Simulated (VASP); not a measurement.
Crystal: Ca2PbF6.

```
Ca Pb F
1.0
     0.00000    4.48152    4.48152
     4.48152    0.00000    4.48152
     4.48152    4.48152    0.00000
Ca Pb F
2 1 6
Direct
  0.25000 0.25000 0.25000
  0.75000 0.75000 0.75000
  0.00000 0.00000 0.00000
  0.75000 0.25000 0.25000
  0.25000 0.75000 0.75000
  0.25000 0.75000 0.25000
  0.75000 0.25000 0.75000
  0.25000 0.25000 0.75000
  0.75000 0.75000 0.25000
```

This cell differs from its parent crystal: atoms taken out.

| Item | Value |
| --- | --- |
| Program | VASP 6.6.1 |
| Task | relaxation of cell and atoms |
| Functional | PBE |
| Potentials or basis | VASP PAW PBE potentials, release 64 (Ca_sv, Pb_d, F) |
| Cutoff | 600 eV |
| k mesh | 4 × 4 × 4 |
| Occupations | gaussian, width 0.1 eV |
| Spin | no spin polarisation |

At the start: pressure -1.9 GPa; volume 20.00 Å³/atom.

Task: Where does the relaxation end?

Result: Over 7 steps the energy falls by 118.1 meV/atom and the volume is 16.20 Å³/atom (-19.0 %); space group Fm-3m (No. 225, to 0.1 Å) before and after.

Step by step:
```tsv
step	energy change (eV)	largest force (eV/Å)	pressure (GPa)	volume (Å³)
1	0.0000	1.2020	-1.87	180.01
2	-0.4228	0.7238	-2.88	174.00
3	-0.8489	0.6563	-4.64	158.36
4	-1.0006	0.5428	-0.48	143.95
5	-1.0031	0.5533	-1.03	145.46
6	-1.0579	0.1531	-0.11	145.71
7	-1.0625	0.0020	0.28	145.81
```

Final structure:
```yaml
crystal:
  lattice:
    - [0.00000, 4.17749, 4.17749]
    - [4.17749, 0.00000, 4.17749]
    - [4.17749, 4.17749, 0.00000]
  atoms:
    - { symbol: Ca, position: [0.25000, 0.25000, 0.25000] }
    - { symbol: Ca, position: [0.75000, 0.75000, 0.75000] }
    - { symbol: Pb, position: [0.00000, 0.00000, 0.00000] }
    - { symbol: F, position: [0.72730, 0.27270, 0.27270] }
    - { symbol: F, position: [0.27270, 0.72730, 0.72730] }
    - { symbol: F, position: [0.27270, 0.72730, 0.27270] }
    - { symbol: F, position: [0.72730, 0.27270, 0.72730] }
    - { symbol: F, position: [0.27270, 0.27270, 0.72730] }
    - { symbol: F, position: [0.72730, 0.72730, 0.27270] }
```

Caveat: the cell differs from its parent crystal (atoms taken out); the volume moved by over 15 % at a fixed basis, so the end points are rough.

Run time: the PBE cell relaxation behind this (9 atoms in its input) took 6.9 min of wall time on one MPI rank of Intel Xeon 6975P-C (Granite Rapids). Launch command: `mpirun -np 1 vasp_std > vasp.out`. The host was shared with other jobs, which can slow a run.
